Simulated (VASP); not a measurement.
Set up this calculation in VASP 6.6.1, as the native input.

```yaml
Task: relaxation of cell and atoms
Functional: PBE
Potentials_or_basis: VASP PAW PBE potentials, release 64 (Mg, Te)
Cutoff: 600 eV
k_mesh: 3 × 3 × 3
Occupations: gaussian, width 0.2 eV
Spin: no spin polarisation
Dipole_correction: no
Further_INCAR_settings: ALGO = Normal; EDIFF = 1e-07; IBRION = 2; EDIFFG = -0.08; NSW = 36; ISIF = 3
```

The structure of Mg7Te lies in POSCAR:

```
Mg7Te
1.0
    0.0000000000      4.3789885300      4.3789885300
    4.3789885300      0.0000000000      4.3789885300
    4.3789885300      4.3789885300      0.0000000000
Mg Te
7 1
Direct
    0.5030327600      0.9969672400      0.9969672400
    0.9969672400      0.5030327600      0.5030327600
    0.9969672400      0.5030327600      0.9969672400
    0.5030327600      0.9969672400      0.5030327600
    0.9969672400      0.9969672400      0.5030327600
    0.5030327600      0.5030327600      0.9969672400
    0.5000000000      0.5000000000      0.5000000000
    0.2500000000      0.2500000000      0.2500000000
```

The cell was generated, and may not be a known phase.

These files were run (other wordings do the same):

INCAR

```
SYSTEM = Mg7Te
PREC = Accurate
ENCUT = 600
EDIFF = 1E-7
ISMEAR = 0
SIGMA = 0.2
LREAL = .False.
LASPH = .True.
NELM = 120
ALGO = Normal
ISIF = 3
LWAVE = .False.
LCHARG = .False.
GGA = PE
IBRION = 2
NSW = 36
EDIFFG = -0.08
GGA_COMPAT = .False.
NELMIN = 4
```

KPOINTS

```
regular mesh
0
Gamma
  3 3 3
  0 0 0
```

Potentials or basis: VASP PAW PBE potentials, release 64 (Mg, Te).

Launch:

```bash
$ cat potpaw_PBE.64/Mg/POTCAR potpaw_PBE.64/Te/POTCAR > POTCAR
$ mpirun -np 1 vasp_std > vasp.out
```

Results of the run:

```json
{"Relaxed volume": "30.19 Å³/atom", "Relaxed cell": "a = 6.990 Å, b = 6.990 Å, c = 6.990 Å, α = 60.00°, β = 60.00°, γ = 60.00°", "Space group after relaxing (to 0.1 Å)": "F-43m (No. 216)", "Energy gained by relaxing": "1120.6 meV/atom", "Ionic steps": "7", "Pressure after relaxing": "0.2 GPa", "Largest force after relaxing": "0.054 eV/Å", "Band gap on the k mesh": "zero (bands 10 and 11 overlap by 1.01 eV)"}
```

Caveat: the k points lie up to 0.37 Å⁻¹ apart in the final cell, too coarse for converged energies and pressures of a metal; the volume moved by over 15 % at a fixed basis, so the end points are rough; spin-orbit coupling is left out, which moves the levels of the heavy elements; the relaxation stopped at a loose force limit of 0.08 eV/Å, so its end isn't a converged minimum.

It took 3.5 min on 1 thread of Intel(R) Xeon(R) Processor (Emerald Rapids), with other jobs on the host, peak memory 0.36 GiB.
